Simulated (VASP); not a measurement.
Write the native input for VASP 6.6.1 that does the following.

- Task: single point
- Functional: PBE
- Potentials or basis: VASP PAW PBE potentials, release 64 (Sn_d, Bi_d, O)
- Cutoff: 600 eV
- k mesh: 8 × 4 × 6
- Occupations: gaussian, width 0.02 eV
- Spin: no spin polarisation
- Dipole correction: no
- Further INCAR settings: ALGO = Normal; EDIFF = 1e-06; NBANDS = 88

The structure of SnBi2O5 lies in POSCAR:

```
SnBi2O5
1.0
    4.0546153287      0.0000000000      0.0000000000
    0.0000000000     10.5447116059      0.0000000000
    0.0000000000      0.0000000000      5.6990492484
Sn Bi O
2 4 10
Direct
    0.5000000000      0.5000000000      0.7045525486
    0.0000000000      0.0000000000      0.2954474514
    0.0000000000      0.6759098719      0.2581735394
    0.0000000000      0.3240901281      0.2581735394
    0.5000000000      0.1759098719      0.7418264606
    0.5000000000      0.8240901281      0.7418264606
    0.5000000000      0.6642381557      0.4696530271
    0.5000000000      0.6439261758      0.9495676849
    0.5000000000      0.3357618443      0.4696530271
    0.5000000000      0.3560738242      0.9495676849
    0.0000000000      0.5000000000      0.6134153075
    0.0000000000      0.1642381557      0.5303469729
    0.0000000000      0.1439261758      0.0504323151
    0.0000000000      0.8357618443      0.5303469729
    0.0000000000      0.8560738242      0.0504323151
    0.5000000000      0.0000000000      0.3865846925
```

One way to write it, as run:

INCAR

```
SYSTEM = SnBi2O5
ALGO = Normal
EDIFF = 1E-6
ENCUT = 600
GGA = PE
GGA_COMPAT = .FALSE.
ISIF = 2
ISMEAR = 0
KPAR = 4
LASPH = .TRUE.
LCHARG = .FALSE.
LREAL = .FALSE.
LWAVE = .FALSE.
NBANDS = 88
NELM = 120
PREC = Accurate
SIGMA = 0.02
```

KPOINTS

```
k-points
0
G
  8 4 6
  0 0 0
```

Potentials or basis: VASP PAW PBE potentials, release 64 (Sn_d, Bi_d, O).

Command:

```sh
$ cat potpaw_PBE.64/Sn_d/POTCAR potpaw_PBE.64/Bi_d/POTCAR potpaw_PBE.64/O/POTCAR > POTCAR
$ mpirun -np 4 vasp_std > vasp.out
```

It gave:

```yaml
Pressure: 0.1 GPa
Largest_force: 0.049 eV/Å
Band_gap_on_the_k_mesh: 2.22 eV (least direct gap 2.35 eV)
```

Caveat: spin-orbit coupling is left out, which moves the levels of the heavy elements.

Run time: 8.7 min on 4 MPI ranks on Intel(R) Xeon(R) Platinum 8259CL CPU @ 2.50GHz (Skylake/Cascade Lake), with other jobs on the host, peak memory 1.1 GiB a rank.
